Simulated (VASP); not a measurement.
# Ru (P6_3/mmc) in VASP: single point with PBE

Aim: the single point of Ru with PBE.

All numbers are computed with VASP 6.6.1; they aren't measurements. Logs are shortened: lines on timing, memory, paths and dates and some standing lists are left out, and cuts for length are marked.

### Step 1. The cell of the first run

It takes space group P6_3/mmc (No. 194, hexagonal). Conventional cell: a = 2.721 Å, b = 2.721 Å, c = 4.296 Å, α = 90.00°, β = 90.00°, γ = 120.00°. Within 3.5 Å of Ru (site symmetry -6m2) lie 12 Ru at 2.66 to 2.72 Å.

### Step 2. Single point, PBE

File INCAR:

```
SYSTEM = Ru
PREC = Accurate
ENCUT = 500
EDIFF = 1E-6
ISMEAR = -1
SIGMA = 0.1
LREAL = .FALSE.
LASPH = .TRUE.
NELM = 120
ALGO = Normal
ISIF = 2
LWAVE = .FALSE.
LCHARG = .FALSE.
GGA = PE
NBANDS = 21
GGA_COMPAT = .FALSE.
```

File KPOINTS:

```
Automatic mesh
0
G
  18 18 10
  0 0 0
```

File POSCAR:

```
Ru
1.0
    2.7211623488      0.0000000000      0.0000000000
   -1.3605811744      2.3565957219      0.0000000000
    0.0000000000      0.0000000000      4.2959980363
Ru
2
Direct
    0.3333333333      0.6666666667      0.2500000000
    0.6666666667      0.3333333333      0.7500000000
```

Potentials or basis: VASP PAW PBE potentials, release 64 (Ru_pv).

On the command line:

```
cat potpaw_PBE.64/Ru_pv/POTCAR > POTCAR
mpirun -np 1 vasp_std > vasp.out
```

OUTCAR:

```text
SYSTEM = Ru
   PREC = Accurate
   ENCUT = 500
   EDIFF = 1E-6
   ISMEAR = -1
   LREAL = .FALSE.
   LASPH = .TRUE.
   NELM = 120
   ISIF = 2
   GGA = PE

 ion  position               nearest neighbor table
   1  0.333  0.667  0.250-   2 2.66   2 2.66   2 2.66   2 2.66   2 2.66   2 2.66
   2  0.667  0.333  0.750-   1 2.66   1 2.66   1 2.66   1 2.66   1 2.66   1 2.66

  LATTYP: Found a hexagonal cell.
 ALAT       =     2.7211623488
 C/A-ratio  =     1.5787363948

  Lattice vectors:

 A1 = (   2.7211623488,   0.0000000000,   0.0000000000)
 A2 = (  -1.3605811744,   2.3565957219,   0.0000000000)
 A3 = (   0.0000000000,   0.0000000000,   4.2959980363)

Analysis of symmetry for initial positions (statically):
=====================================================================
 Subroutine PRICEL returns:
 Original cell was already a primitive cell.

 Routine SETGRP: Setting up the symmetry group for a
 hexagonal supercell.

 Subroutine GETGRP returns: Found 24 space group operations
 (whereof 12 operations were pure point group operations)
 out of a pool of 24 trial point group operations.

The static configuration has the point symmetry D_3d.
 The point group associated with its full space group is D_6h.

Analysis of symmetry for dynamics (positions and initial velocities):
=====================================================================
 Subroutine PRICEL returns:
 Original cell was already a primitive cell.

 Routine SETGRP: Setting up the symmetry group for a
 hexagonal supercell.

 Subroutine GETGRP returns: Found 24 space group operations
 (whereof 12 operations were pure point group operations)
 out of a pool of 24 trial point group operations.

The dynamic configuration has the point symmetry D_3d.
 The point group associated with its full space group is D_6h.

 Subroutine INISYM returns: Found 24 space group operations
 (whereof 12 operations are pure point group operations),
 and found     1 'primitive' translations

----------------------------------------------------------------------------------------

                                     Primitive cell

  volume of cell :      27.5489

  direct lattice vectors                    reciprocal lattice vectors
     2.721162349  0.000000000  0.000000000     0.367490018  0.212170461  0.000000000
    -1.360581174  2.356595722  0.000000000     0.000000000  0.424340921  0.000000000
     0.000000000  0.000000000  4.295998036     0.000000000  0.000000000  0.232774781

  length of vectors
     2.721162349  2.721162349  4.295998036     0.424340921  0.424340921  0.232774781

  position of ions in fractional coordinates (direct lattice)
     0.333333333  0.666666667  0.250000000
     0.666666667  0.333333333  0.750000000

  ion indices of the primitive-cell ions
   primitive index   ion index
                 1           1
                 2           2

----------------------------------------------------------------------------------------

 KPOINTS: Automatic mesh

Automatic generation of k-mesh.
 Grid dimensions read from file:
 generate k-points for:   18   18   10

 Generating k-lattice:

  Cartesian coordinates                     Fractional coordinates (reciprocal lattice)
     0.020416112  0.011787248  0.000000000     0.055555556  0.000000000  0.000000000
     0.000000000  0.023574496  0.000000000     0.000000000  0.055555556  0.000000000
     0.000000000  0.000000000  0.023277478     0.000000000  0.000000000  0.100000000

  Length of vectors
     0.023574496  0.023574496  0.023277478

  Shift w.r.t. Gamma in fractional coordinates (k-lattice)
     0.000000000  0.000000000  0.000000000

 Subroutine IBZKPT returns following result:
 ===========================================

 Found    222 irreducible k-points:

 Following reciprocal coordinates:
            Coordinates               Weight
  0.000000  0.000000  0.000000      1.000000
  0.055556  0.000000  0.000000      6.000000
  0.111111  0.000000  0.000000      6.000000
  0.166667  0.000000  0.000000      6.000000
  0.222222 -0.000000  0.000000      6.000000
  0.277778  0.000000  0.000000      6.000000
[... 16 lines left out ...]
  0.333333  0.111111  0.000000     12.000000
  0.388889  0.111111  0.000000     12.000000
 [... further k-points ...]
   k-points           NKPTS =    222   k-points in BZ     NKDIM =    222   number of bands    NBANDS=     21
   number of dos      NEDOS =    301   number of ions     NIONS =      2
   total plane-waves  NPLWV =  12800
   dimension x,y,z NGX =    20 NGY =   20 NGZ =   32
   dimension x,y,z NGXF=    40 NGYF=   40 NGZF=   64
   ions per type =               2
   NGX,Y,Z   is equivalent  to a cutoff of  12.22, 12.22, 12.38 a.u.
   NGXF,Y,Z  is equivalent  to a cutoff of  24.44, 24.44, 24.77 a.u.
 SYSTEM =  Ru
   PREC   = accura    normal or accurate (medium, high low for compatibility)
   ISTART =      0    job   : 0-new  1-cont  2-samecut
   ICHARG =      2    charge: 1-file 2-atom 10-const
   ISPIN  =      1    spin polarized calculation?
   LNONCOLLINEAR =      F non collinear calculations
   LSORBIT =      F    spin-orbit coupling
   LASPH  =      T    aspherical Exc in radial PAW
   ENCUT  =  500.0 eV  36.75 Ry    6.06 a.u.   4.96  4.96  7.83*2*pi/ulx,y,z
   NELM   =    120;   NELMIN=  2; NELMDL= -5     # of ELM steps
   EDIFF  = 0.1E-05   stopping-criterion for ELM
   LREAL  =      F    real-space projection
   EDIFFG = 0.1E-04   stopping-criterion for IOM
   NSW    =      0    number of steps for IOM
   IBRION =     -1    ionic relax: 0-MD 1-quasi-New 2-CG
   NFREE  =      0    steps in history (QN), initial steepest desc. (CG)
   ISIF   =      2    stress and relaxation
   ISYM   =      2    0-nonsym 1-usesym 2-fastsym
   POTIM  = 0.5000    time-step for ionic-motion
   TEBEG  =    0.0;   TEEND  =   0.0 temperature during run
   PSTRESS=    0.0 pullay stress
   NELECT =      28.0000    total number of electrons
   NUPDOWN=      -1.0000    fix difference up-down
   EMIN   =  10.00;   EMAX   =-10.00  energy-range for DOS
   EFERMI =   0.00;   METHOD = LEGACY
   ISMEAR =    -1;   SIGMA  =   0.10  broadening in eV -4-tet -1-fermi 0-gaus
   EFERMI_NEDOS =   21; number of points for ismear=-14 and -15
   IALGO  =     38    algorithm
   IMIX   =      4    mixing-type and parameters
     AMIX     =   0.40;   BMIX     =  1.00
     AMIX_MAG =   1.60;   BMIX_MAG =  1.00
  volume/ion in A,a.u.               =      13.77        92.95
  Fermi-wavevector in a.u.,A,eV,Ry     =   1.645987  3.110464 36.861883  2.709272
  Thomas-Fermi vector in A             =   2.735691
   LORBIT       =      0    0 simple, 1 ext, 2 COOP (PROOUT), +10 PAW based schemes
   GGA     = PE    functional components
   LHFCALC =     F    Hartree Fock is set to
   AEXX    =    0.0000 exact exchange contribution
   IVDW    =     0    specifies the selected vdW correction
   LEPSILON=     F    determine dielectric tensor
   LRPA    =     F    only Hartree local field effects (RPA)
 non-spin polarized calculation
  energy-cutoff  :      500.00
  volume of cell :       27.55
 maximum number of plane-waves:       732
 NGX is ok and might be reduce to    20

 number of electron      28.0000013 magnetization

 Free energy of the ion-electron system (eV)
  ---------------------------------------------------
  ext. energy  EPLUGINS =         0.00000000
  ---------------------------------------------------
  free energy    TOTEN  =       -18.49598698 eV

  energy without entropy =      -18.43977307  energy(sigma->0) =      -18.46788002

 E-fermi :  12.5863     XC(G=0): -14.0298

 val. band max:       12.5726276848   @ k =   0.4444   0.1111   0.5000
 cond. band min:      12.5882804192   @ k =   0.0000   0.0000   0.2000
 fundamental gap:      0.0156527344
 Fermi energy:        12.5863185236

 k-point     1 :       0.0000    0.0000    0.0000
  band No.  band energies     occupation
      1     -31.0169      2.00000
      2     -30.1267      2.00000
      3     -30.1267      2.00000
      4     -29.9620      2.00000
      5     -29.9620      2.00000
      6     -29.9212      2.00000
[... 13 lines left out ...]
     20      23.0210      0.00000
     21      23.0342      0.00000

 k-point     2 :       0.0556    0.0000    0.0000
  band No.  band energies     occupation
      1     -31.0068      2.00000
      2     -30.1480      2.00000
      3     -30.1340      2.00000
      4     -29.9843      2.00000
      5     -29.9649      2.00000
      6     -29.9259      2.00000
[... 13 lines left out ...]
     20      23.0210      0.00000
     21      23.0335      0.00000

 k-point     3 :       0.1111    0.0000    0.0000
  band No.  band energies     occupation
      1     -30.9772      2.00000
      2     -30.2091      2.00000
      3     -30.1545      2.00000
      4     -30.0478      2.00000
      5     -29.9735      2.00000
      6     -29.9401      2.00000
[... 13 lines left out ...]
     20      23.0209      0.00000
     21      23.0314      0.00000

 k-point     4 :       0.1667    0.0000    0.0000
  band No.  band energies     occupation
      1     -30.9299      2.00000
      2     -30.3030      2.00000
      3     -30.1851      2.00000
      4     -30.1434      2.00000
      5     -29.9873      2.00000
      6     -29.9638      2.00000
[... 13 lines left out ...]
     20      23.0209      0.00000
     21      23.0291      0.00000

 k-point     5 :       0.2222   -0.0000    0.0000
  band No.  band energies     occupation
      1     -30.8677      2.00000
      2     -30.4181      2.00000
      3     -30.2580      2.00000
      4     -30.2217      2.00000
      5     -30.0052      2.00000
      6     -29.9969      2.00000
[... 13 lines left out ...]
     20      23.0208      0.00000
     21      23.0268      0.00000
[... 382 lines left out ...]
     20      23.0208      0.00000
     21      23.0255      0.00000

 k-point    22 :       0.2778    0.1111    0.0000
  band No.  band energies     occupation
      1     -30.6942      2.00000
      2     -30.6430      2.00000
      3     -30.5148      2.00000
      4     -30.3067      2.00000
      5     -30.1021      2.00000
      6     -30.0922      2.00000
[... 13 lines left out ...]
     20      23.0198      0.00000
     21      23.0219      0.00000

 k-point    23 :       0.3333    0.1111    0.0000
  band No.  band energies     occupation
      1     -30.7308      2.00000
      2     -30.6194      2.00000
      3     -30.5739      2.00000
      4     -30.3516      2.00000
      5     -30.1544      2.00000
      6     -30.1122      2.00000
[... 13 lines left out ...]
     20      23.0206      0.00000
     21      23.2734      0.00000

 k-point    24 :       0.3889    0.1111    0.0000
  band No.  band energies     occupation
      1     -30.7879      2.00000
      2     -30.6124      2.00000
      3     -30.5588      2.00000
      4     -30.3804      2.00000
      5     -30.2003      2.00000
      6     -30.1252      2.00000
[... 13 lines left out ...]
     20      23.0202      0.00000
     21      23.6219      0.00000

 [... further k-points ...]

------------------------ aborting loop because EDIFF is reached ----------------------------------------

  FORCE on cell =-STRESS in cart. coord.  units (eV):
  Direction    XX          YY          ZZ          XY          YZ          ZX
  --------------------------------------------------------------------------------------
  -------------------------------------------------------------------------------------
  Total       -0.0139855     -0.0139855     -0.0087563      0.0000000     -0.0000000      0.0000000
  in kB       -0.8133647     -0.8133647     -0.5092449      0.0000000     -0.0000000      0.0000000
  external PRESSURE =      -0.7119914 kB  Pullay stress =       0.0000000 kB

 VOLUME and BASIS-vectors are now :
 -----------------------------------------------------------------------------
  energy-cutoff  :      500.00
  volume of cell :       27.55
      direct lattice vectors                 reciprocal lattice vectors
     2.721162349  0.000000000  0.000000000     0.367490018  0.212170461  0.000000000
    -1.360581174  2.356595722  0.000000000     0.000000000  0.424340921  0.000000000
     0.000000000  0.000000000  4.295998036     0.000000000  0.000000000  0.232774781

 POSITION                                       TOTAL-FORCE (eV/Angst)
 -----------------------------------------------------------------------------------
     -0.00000      1.57106      1.07400         0.000000      0.000000      0.000000
      1.36058      0.78553      3.22200        -0.000000     -0.000000      0.000000
 -----------------------------------------------------------------------------------
    total drift:                               -0.000000      0.000000     -0.000000

  FREE ENERGIE OF THE ION-ELECTRON SYSTEM (eV)
  ---------------------------------------------------
  free  energy   TOTEN  =       -18.4959869762 eV

  energy  without entropy=      -18.4397730720  energy(sigma->0) =      -18.46788002
```

Run time: 1.8 min. Hardware: 1 thread of Intel Xeon 8481C, shared host; peak memory 0.21 GiB.

Results:

```yaml
Free_energy: -18.4960 eV
Pressure: -0.1 GPa
Band_gap_on_the_k_mesh: zero (bands 14 and 15 overlap by 3.06 eV)
```
